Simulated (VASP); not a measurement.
A run of VASP 6.6.1 is set up as follows.

POSCAR

```
Rh
1.0
    0.0000000000      1.9015500000      1.8920422500
    1.9015500000      0.0000000000      1.8920422500
    1.9015500000      1.9015500000      0.0000000000
Rh
1
Direct
    0.0000000000      0.0000000000      0.0000000000
```

The input INCAR.step1:

```
SYSTEM = Rh
PREC = Accurate ; ENCUT = 520
ISMEAR = 0 ; SIGMA = 0.15
LREAL = .FALSE. ; LASPH = .TRUE.
NELM = 60 ; NBANDS = 14
GGA = PE ; ALGO = Normal
EDIFF = 1E-4 ; LWAVE = .TRUE.
LCHARG = .FALSE.
```

The input INCAR.step2:

```
SYSTEM = Rh
PREC = Accurate ; ENCUT = 520
EDIFF = 1E-6 ; ISMEAR = 0
SIGMA = 0.15 ; LREAL = .FALSE.
LASPH = .TRUE. ; NELM = 60
ALGO = Normal ; ISIF = 2
LWAVE = .FALSE. ; LCHARG = .FALSE.
METAGGA = R2SCAN ; LMIXTAU = .TRUE.
NBANDS = 14 ; ISTART = 1
```

Contents of KPOINTS:

```
regular mesh
0
G
  22 22 22
  0 0 0
```

Potentials or basis: VASP PAW PBE potentials, release 64 (Rh_pv).

Launch:

```console
$ cat potpaw_PBE.64/Rh_pv/POTCAR > POTCAR
$ cp INCAR.step1 INCAR
$ mpirun -np 1 vasp_std > vasp.out
$ cp INCAR.step2 INCAR
$ mpirun -np 1 vasp_std > vasp.out
```

**Question.** What does it give for the band gap on the k mesh?

**Answer.** Zero (an odd number of electrons rules out a gap without spin polarisation).

**Question.** Predict the pressure.

**Answer.** 2.0 GPa.

Stress tensor (GPa, compression positive):
```
1.61 0.00 0.00
0.00 1.61 0.00
0.00 0.00 2.85
```

Caveat: the cell differs from its parent crystal (strain -0.0050 x Voigt [0, 0, 1, 0, 0, 0]); the PAW data sets were made with another functional, which shifts forces and pressure a little.

Cost: the r2SCAN single point behind this needed 3.1 min of wall time on one MPI rank of Intel Xeon 6975P-C (Granite Rapids). The host was shared, so the time is rough.
